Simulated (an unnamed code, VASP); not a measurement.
**One calculation of Rb2BaS2, two programs**

```
Rb Ba S
1.0
     2.46776   -4.27547   -0.00047
    -7.41571   -4.28258    0.00448
     0.00451    0.00116   -8.58615
Rb Ba S
4 2 4
Direct
  0.00016 0.66610 0.63821
  0.50006 0.16636 0.63957
  0.50002 0.83436 0.36150
  0.99977 0.33334 0.36063
  0.49987 0.50010 0.00015
  0.99981 0.99953 0.99991
  0.99999 0.66680 0.19933
  0.49997 0.16676 0.19838
  0.50020 0.83316 0.80089
  0.00016 0.33349 0.80142
```

Change from the starting cell: cell x2, atoms moved at random (sigma 0.15 Å) and cell strained at random (1.5 %), then relaxed without symmetry.

Alike in both runs: functional PBE; k mesh 4 × 2 × 2; occupations gaussian, width 0.1 eV; no spin polarisation.

The unnamed code relaxed the structure, and its values are those at the end. VASP's run is a single point on that final structure, the one shown.

|  | VASP | unnamed code |
| --- | --- | --- |
| version | VASP 6.6.1 | unnamed code |
| potentials or method | VASP PAW PBE potentials, release 64 (Rb_sv, Ba_sv, S) | scalar-relativistic, plane waves, PAW |
| plane-wave cutoff (eV) | 520 | 420 |
| valence electrons in the cell | 80 | 80 |

|  | VASP | unnamed code | unnamed code less VASP |
| --- | --- | --- | --- |
| gap on the k mesh at the Fermi level (eV) | 2.32 | 2.33 | +0.014 |
| least direct gap on the mesh (eV) | 2.43 | 2.44 | +0.015 |
| pressure (GPa) | 0.2 | 0.0 | -0.20 |
| rms of the force components (eV/Å) | 0.011 | 0.007 | -0.0038 |

With one functional, cell and mesh, what is left measures potentials, basis and numerics.

Spin-orbit coupling is off throughout.

Time and hardware:

|  | unnamed code | VASP |
| --- | --- | --- |
| wall time | 102 s | not given |
| run on | 1 thread | 1 core |
| processor | Arm Neoverse V1 | Intel Xeon 6975P-C (Granite Rapids) |
| launch command | `dft run input.yaml --threads 1 --pin off --max-ram 2560MiB --backend cpu --events-out ev --progress --plain --runs-dir out` | `mpirun -np 1 vasp_std > vasp.out` |

Each run was timed once on a shared host, so it is rough. The unnamed code's time covers its whole relaxation, of 5 steps. The unnamed code was a development build. These times show the scale of the cost.
